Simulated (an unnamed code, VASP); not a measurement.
Two plane-wave programs on Si8N

```
Si N
1.0
     7.70216    0.00000    0.00000
     0.00000    6.36468    0.00000
     0.00000    0.00000   22.25254
Si N
16 2
Direct
  0.00000 0.93707 0.17975
  0.50000 0.93707 0.17975
  0.00000 0.56293 0.17975
  0.50000 0.56293 0.17975
  0.25000 0.43707 0.22971
  0.75000 0.43707 0.22971
  0.25000 0.06293 0.22971
  0.75000 0.06293 0.22971
  0.25000 0.93330 0.33026
  0.75000 0.93330 0.33026
  0.25000 0.56670 0.33026
  0.75000 0.56670 0.33026
  0.00000 0.42599 0.37086
  0.50000 0.42599 0.37086
  0.00000 0.07401 0.37086
  0.50000 0.07401 0.37086
  0.00000 0.30572 0.43557
  0.00000 0.54626 0.43557
```

Alike in both runs: task single point; functional PBE; k mesh 4 × 4 × 1; occupations gaussian, width 0.05 eV; no spin polarisation.

|  | VASP | unnamed code |
| --- | --- | --- |
| version | VASP 6.6.1 | unnamed code |
| potentials or method | VASP PAW PBE potentials, release 64 (Si, N) | scalar-relativistic, plane waves, PAW |
| plane-wave cutoff (eV) | 520 | 420 |
| valence electrons in the cell | 74 | 74 |

The unnamed code gave:

```
gap on the k mesh at the Fermi level (eV)  : none
rms of the force components (eV/Å)         : 1.424
work function, face that differs most (eV) : 5.50
```

Question: Estimate VASP's values.

Answer: gap on the k mesh at the Fermi level (eV): none; rms of the force components (eV/Å): 1.433; work function, face that differs most (eV): 5.50.

Atom by atom the forces differ by 0.020 eV/Å (rms over components). A gap of «none» marks a metal or a gap that the smearing closes. With one functional, cell and mesh, what is left measures potentials, basis and numerics.

Cost of the runs:

|  | VASP | unnamed code |
| --- | --- | --- |
| wall time | not given | 55 s |
| run on | 1 core | 1 thread |
| processor | virtual AMD Turin | Arm Neoverse V2 |
| launch command | `mpirun -np 1 vasp_std > vasp.out` | `dft run input.yaml --threads 1 --pin off --max-ram 3072MiB --backend cpu --events-out ev --progress --plain --runs-dir out` |

Each run was timed once on a host shared with other jobs, which can slow it. A time includes anything else that the run computed. The unnamed code was a development build. These times show the scale of the cost.
